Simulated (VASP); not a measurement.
# Ti (P6_3/mmc) in VASP: further runs, part 2 of 2

VASP 6.6.1. The steps go on from the part before.

**3. Single point, PBEsol**

INCAR

```
SYSTEM = Ti
PREC     = Accurate       ! precision mode
ENCUT    = 520            ! plane-wave cutoff, eV
EDIFF    = 1E-6           ! SCF threshold, eV
ISMEAR   = 0              ! smearing method
SIGMA    = 0.15           ! smearing width, eV
LREAL    = .FALSE.        ! projectors in reciprocal space
LASPH    = .TRUE.         ! aspherical terms in the spheres
NELM     = 80             ! most SCF steps
ALGO     = Fast           ! electronic algorithm
ISIF     = 2              ! what is computed and relaxed
LWAVE    = .FALSE.        ! write WAVECAR
LCHARG   = .FALSE.        ! write CHGCAR
GGA      = PS             ! functional
NBANDS   = 19             ! bands
```

KPOINTS

```
Automatic mesh
0
G
  24 24 14
  0 0 0
```

POSCAR

```
Ti
1.0
    2.7294140230      0.0000000000      0.0000000000
   -1.3647070115      2.3637418814      0.0000000000
    0.0000000000      0.0000000000      5.1843449025
Ti
2
Direct
    0.3333333333      0.6666666667      0.2500000000
    0.6666666667      0.3333333333      0.7500000000
```

Potentials or basis: VASP PAW PBE potentials, release 64 (Ti_sv).

Command:

```sh
cat potpaw_PBE.64/Ti_sv/POTCAR > POTCAR
mpirun -np 1 vasp_std > vasp.out
```

OUTCAR:

```text
SYSTEM = Ti
   PREC = Accurate
   ENCUT = 520
   EDIFF = 1E-6
   ISMEAR = 0
   LREAL = .FALSE.
   LASPH = .TRUE.
   NELM = 80
   ISIF = 2
   GGA = PS

 ion  position               nearest neighbor table
   1  0.333  0.667  0.250-
   2  0.667  0.333  0.750-

  LATTYP: Found a hexagonal cell.
 ALAT       =     2.7294140230
 C/A-ratio  =     1.8994351384

  Lattice vectors:

 A1 = (   2.7294140230,   0.0000000000,   0.0000000000)
 A2 = (  -1.3647070115,   2.3637418814,   0.0000000000)
 A3 = (   0.0000000000,   0.0000000000,   5.1843449025)

Analysis of symmetry for initial positions (statically):
=====================================================================
 Subroutine PRICEL returns:
 Original cell was already a primitive cell.

 Routine SETGRP: Setting up the symmetry group for a
 hexagonal supercell.

 Subroutine GETGRP returns: Found 24 space group operations
 (whereof 12 operations were pure point group operations)
 out of a pool of 24 trial point group operations.

[... 153 lines left out ...]
   NGX = 11   NGY = 11   NGZ = 19

 number of electron      24.0000007 magnetization

 Free energy of the ion-electron system (eV)
  ---------------------------------------------------
  ext. energy  EPLUGINS =         0.00000000
  ---------------------------------------------------
  free energy    TOTEN  =       -16.47155803 eV

  energy without entropy =      -16.44480852  energy(sigma->0) =      -16.45818328

 E-fermi :   8.5265     XC(G=0): -11.7911

 val. band max:        8.5262892804   @ k =   0.2500   0.0000   0.0000
 cond. band min:       8.5266628641   @ k =   0.3750   0.2083   0.3571
 fundamental gap:      0.0003735837
 Fermi energy:         8.5264773777

 k-point     1 :       0.0000    0.0000    0.0000
  band No.  band energies     occupation
      1     -47.8643      2.00000
      2     -47.7881      2.00000
      3     -24.4354      2.00000
      4     -23.9154      2.00000
      5     -23.6871      2.00000
      6     -23.6871      2.00000
[... 505 lines left out ...]
      6     -23.9481      2.00000
[... 11 lines left out ...]
     18      12.7798      0.00000
     19      13.3875      0.00000

 [... further k-points ...]
[... 5 lines left out ...]
  --------------------------------------------------------------------------------------
  -------------------------------------------------------------------------------------
  Total        0.8532635      0.8532635     -2.0887879      0.0000000      0.0000000      0.0000000
  in kB       40.8724241     40.8724241   -100.0556379      0.0000000      0.0000000      0.0000000
  external PRESSURE =      -6.1035966 kB  Pullay stress =       0.0000000 kB

 VOLUME and BASIS-vectors are now :
 -----------------------------------------------------------------------------
  energy-cutoff  :      520.00
  volume of cell :       33.45
      direct lattice vectors                 reciprocal lattice vectors
     2.729414023  0.000000000  0.000000000     0.366379007  0.211529018  0.000000000
    -1.364707011  2.363741881  0.000000000     0.000000000  0.423058037  0.000000000
     0.000000000  0.000000000  5.184344903     0.000000000  0.000000000  0.192888401

 POSITION                                       TOTAL-FORCE (eV/Angst)
 -----------------------------------------------------------------------------------
     -0.00000      1.57583      1.29609        -0.000000      0.000000      0.000000
      1.36471      0.78791      3.88826         0.000000     -0.000000      0.000000
 -----------------------------------------------------------------------------------
    total drift:                               -0.000000      0.000000     -0.000000

  FREE ENERGIE OF THE ION-ELECTRON SYSTEM (eV)
  ---------------------------------------------------
  free  energy   TOTEN  =       -16.4715580305 eV

  energy  without entropy=      -16.4448085208  energy(sigma->0) =      -16.45818328
```

Run time: 11 min. Hardware: 1 thread of Intel Xeon Platinum 8375C at 2.90GHz (Ice Lake), shared host; peak memory 0.35 GiB.

Results:

* Free energy: -16.4716 eV
* Pressure: -0.6 GPa
* Band gap on the k mesh: zero (bands 12 and 13 overlap by 0.30 eV)

Stress tensor (GPa, compression positive):
```
  4.09   0.00   0.00
  0.00   4.09   0.00
  0.00   0.00 -10.01
```

Levels at points of the mesh, in eV from the Fermi level:
```
           k point  band 10  band 11  band 12  band 13  band 14  band 15
(0.00, 0.00, 0.00)    -2.92    -0.50    -0.14     1.07     1.07     1.33
(0.50, 0.00, 0.00)    -2.22    -2.01     0.07     0.27     0.80     1.54
(0.00, 0.00, 0.50)    -4.67    -0.58    -0.58     1.12     1.12     1.12
(0.50, 0.00, 0.50)    -2.56    -1.17    -1.17     1.83     1.83     2.42
```

Caveat: the stress differs along the axes, from -10 to 4 GPa; the PAW data sets were made with another functional, which shifts forces and pressure a little.

**4. Single point, PBEsol**

INCAR

```
PREC     = Accurate       # precision mode
ENCUT    = 520            # plane-wave cutoff, eV
EDIFF    = 1E-7           # SCF threshold, eV
ISMEAR   = 0              # smearing method
SIGMA    = 0.15           # smearing width, eV
LREAL    = F              # projectors in reciprocal space
LASPH    = T              # aspherical terms in the spheres
NELM     = 80             # most SCF steps
ALGO     = Fast           # electronic algorithm
ISIF     = 2              # what is computed and relaxed
LWAVE    = F              # write WAVECAR
LCHARG   = T              # write CHGCAR
GGA      = PS             # functional
LELF     = T              # ELF
LVHAR    = T            
NBANDS   = 19             # bands
```

KPOINTS

```
Automatic mesh
0
Gamma
  24 24 14
```

POSCAR

```
Ti
1.0
    2.9821802618      0.0000000000      0.0000000000
   -1.4910901309      2.5826438654      0.0000000000
    0.0000000000      0.0000000000      4.3427511167
Ti
2
Direct
    0.3333333333      0.6666666667      0.2500000000
    0.6666666667      0.3333333333      0.7500000000
```

Command:

```sh
cat potpaw_PBE.64/Ti_sv/POTCAR > POTCAR
mpirun -np 1 vasp_std > vasp.out
```

Run time: 11 min. Hardware: 1 thread of Intel Xeon Platinum 8375C at 2.90GHz (Ice Lake), shared host; peak memory 0.36 GiB.

The run converged. Its results:

```yaml
Free_energy: -16.6368 eV
Pressure: 0.1 GPa
Band_gap_on_the_k_mesh: zero (bands 12 and 13 overlap by 1.15 eV)
```

Stress tensor (GPa, compression positive):
```
-2.87  0.00  0.00
 0.00 -2.87  0.00
 0.00  0.00  6.00
```

Levels at points of the mesh, in eV from the Fermi level:
```
           k point  band 10  band 11  band 12  band 13  band 14  band 15
(0.00, 0.00, 0.00)    -2.78     0.66     0.66     1.25     1.25     1.35
(0.50, 0.00, 0.00)    -2.35    -1.82    -0.88     0.07     1.00     1.60
(0.00, 0.00, 0.50)    -4.18     0.40     0.40     0.40     0.40     0.45
(0.50, 0.00, 0.50)    -2.63    -0.68    -0.68     1.40     1.40     1.55
```

Caveat: the stress differs along the axes, from -3 to 6 GPa; the PAW data sets were made with another functional, which shifts forces and pressure a little.

**5. Single point, PBEsol**

INCAR

```
PREC     = Accurate       # precision mode
ENCUT    = 520            # plane-wave cutoff, eV
EDIFF    = 1E-6           # SCF threshold, eV
ISMEAR   = 0              # smearing method
SIGMA    = 0.15           # smearing width, eV
LREAL    = F              # projectors in reciprocal space
LASPH    = T              # aspherical terms in the spheres
NELM     = 100            # most SCF steps
ALGO     = Fast           # electronic algorithm
ISIF     = 2              # what is computed and relaxed
LWAVE    = F              # write WAVECAR
LCHARG   = F              # write CHGCAR
GGA      = PS             # functional
NBANDS   = 19             # bands
```

KPOINTS is that of step 4.

POSCAR

```
Ti
1.0
    2.8097365792      0.0000000000      0.0000000000
   -1.4048682896      2.4333032556      0.0000000000
    0.0000000000      0.0000000000      4.8921696892
Ti
2
Direct
    0.3333333333      0.6666666667      0.2500000000
    0.6666666667      0.3333333333      0.7500000000
```

Command:

```sh
cat potpaw_PBE.64/Ti_sv/POTCAR > POTCAR
mpirun -np 1 vasp_std > vasp.out
```

Run time: 10 min. Hardware: 1 thread of Intel Xeon Platinum 8375C at 2.90GHz (Ice Lake), shared host; peak memory 0.36 GiB.

It converged, with:

```
Free energy            : -16.6220 eV
Pressure               : -0.3 GPa
Band gap on the k mesh : zero (bands 12 and 13 overlap by 0.60 eV)
```

Stress tensor (GPa, compression positive):
```
 2.91  0.00  0.00
 0.00  2.91  0.00
 0.00  0.00 -6.85
```

Levels at points of the mesh, in eV from the Fermi level:
```
           k point  band 10  band 11  band 12  band 13  band 14  band 15
(0.00, 0.00, 0.00)    -2.83     0.10     0.35     0.94     0.94     1.31
(0.50, 0.00, 0.00)    -2.22    -2.01    -0.16     0.33     0.93     1.02
(0.00, 0.00, 0.50)    -4.56    -0.27    -0.27     0.95     0.95     0.95
(0.50, 0.00, 0.50)    -2.62    -1.03    -1.03     1.60     1.60     2.11
```

Caveat: the stress differs along the axes, from -7 to 3 GPa; the PAW data sets were made with another functional, which shifts forces and pressure a little.

**6. Summary**

```csv
cell,further INCAR settings,gap on the mesh (eV),pressure (GPa)
"a = 3.062, b = 3.062, c = 4.120 Å, angles 90.0, 90.0, 120.0°, 2 atoms",ALGO = Fast; EDIFF = 1e-06; NBANDS = 19,none,0.6
"a = 2.729, b = 2.729, c = 5.184 Å, angles 90.0, 90.0, 120.0°, 2 atoms",ALGO = Fast; EDIFF = 1e-06; NBANDS = 19,none,-0.6
"a = 2.982, b = 2.982, c = 4.343 Å, angles 90.0, 90.0, 120.0°, 2 atoms",ALGO = Fast; EDIFF = 1e-07; NBANDS = 19,none,0.1
"a = 2.810, b = 2.810, c = 4.892 Å, angles 90.0, 90.0, 120.0°, 2 atoms",ALGO = Fast; EDIFF = 1e-06; NBANDS = 19,none,-0.3
```

Alike in all rows: task single point; level PBEsol; potentials or basis VASP PAW PBE potentials, release 64 (Ti_sv); no spin polarisation; k mesh 24 × 24 × 14; cutoff (eV) 520; smearing gaussian 0.15 eV.

Caveats: the PAW data sets were made with another functional, which shifts forces and pressure a little; the stress differs along the axes, from -4 to 10 GPa (at least some runs); the stress differs along the axes, from -10 to 4 GPa (at least some runs); the stress differs along the axes, from -3 to 6 GPa (at least some runs); the stress differs along the axes, from -7 to 3 GPa (at least some runs).

Total energies depend on the potentials used, so only differences within one code and one set of settings carry meaning.
